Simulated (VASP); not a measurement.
**Si4C: relaxation of cell and atoms with PBE**

Crystal: Si4C.

```
Si C
1.0
     5.16177    0.00000    0.00000
    -2.58089    4.47023    0.00000
     0.00000    0.00000    3.51936
Si C
4 1
Direct
  0.00000 0.00000 0.00000
  0.50000 0.00000 0.00000
  0.00000 0.50000 0.00000
  0.50000 0.50000 0.00000
  0.00000 0.00000 0.50000
```

The cell was generated, and may not be a known phase.

```json
{
  "Program": "VASP 6.6.1",
  "Task": "relaxation of cell and atoms",
  "Functional": "PBE",
  "Potentials or basis": "VASP PAW PBE potentials, release 64 (Si, C)",
  "Cutoff": "600 eV",
  "k mesh": "12 × 12 × 10",
  "Occupations": "gaussian, width 0.1 eV",
  "Spin": "no spin polarisation",
  "Dipole correction": "no",
  "Further INCAR settings": "ALGO = Normal; EDIFF = 1e-06; IBRION = 2; EDIFFG = -0.01; NSW = 100; ISIF = 3"
}
```

```yaml
Relaxed_volume: 16.22 Å³/atom
Relaxed_cell: a = 5.142 Å, b = 5.142 Å, c = 3.543 Å, α = 90.00°, β = 90.00°, γ = 120.00°
Space_group_after_relaxing_to_0.1_Å: P6/mmm (No. 191)
Energy_gained_by_relaxing: 0.5 meV/atom
Ionic_steps: 4
Pressure_after_relaxing: 0.0 GPa
Band_gap_on_the_k_mesh: zero (bands 10 and 11 overlap by 2.93 eV)
```

Stress tensor (GPa, compression positive):
```
 0.08  0.00  0.00
 0.00  0.08  0.00
 0.00  0.00 -0.01
```

The path:
```
step  energy change (eV)  largest force (eV/Å)  pressure (GPa)  volume (Å³)
   1              0.0000                0.0000            0.13        81.21
   2             -0.0022                0.0000           -0.18        81.36
   3             -0.0023                0.0000           -0.25        81.40
   4             -0.0025                0.0000            0.05        81.10
```

Final structure:
```cif
data_structure
_symmetry_space_group_name_H-M 'P 1'
_symmetry_Int_Tables_number 1
_cell_length_a 5.1415
_cell_length_b 5.1415
_cell_length_c 3.5426
_cell_angle_alpha 90.000
_cell_angle_beta 90.000
_cell_angle_gamma 120.000
_cell_volume 81.10
loop_
_atom_site_label
_atom_site_type_symbol
_atom_site_fract_x
_atom_site_fract_y
_atom_site_fract_z
_atom_site_occupancy
Si1 Si 0.00000 0.00000 0.00000 1
Si2 Si 0.50000 0.00000 0.00000 1
Si3 Si 0.00000 0.50000 0.00000 1
Si4 Si 0.50000 0.50000 0.00000 1
C1 C 0.00000 0.00000 0.50000 1
```

Levels at points of the mesh, in eV from the Fermi level:
| k point | band 7 | band 8 | band 9 | band 10 | band 11 | band 12 | band 13 | band 14 |
| --- | --- | --- | --- | --- | --- | --- | --- | --- |
| (0.00, 0.00, 0.00) | -5.33 | -5.33 | -1.05 | 0.71 | 1.59 | 1.59 | 4.63 | 4.63 |
| (0.50, 0.00, 0.00) | -2.13 | -1.24 | -0.41 | 0.68 | 0.92 | 1.76 | 2.30 | 2.39 |
| (0.00, 0.00, 0.50) | -4.30 | -4.30 | -3.51 | -2.07 | -2.07 | 0.58 | 0.58 | 2.97 |
| (0.50, 0.00, 0.50) | -2.66 | -1.82 | -1.74 | 0.09 | 0.22 | 0.81 | 0.92 | 2.19 |

It took 4.5 min on 1 thread of Intel(R) Xeon(R) Platinum 8259CL CPU @ 2.50GHz (Skylake/Cascade Lake), on a shared host, peak memory 0.31 GiB.
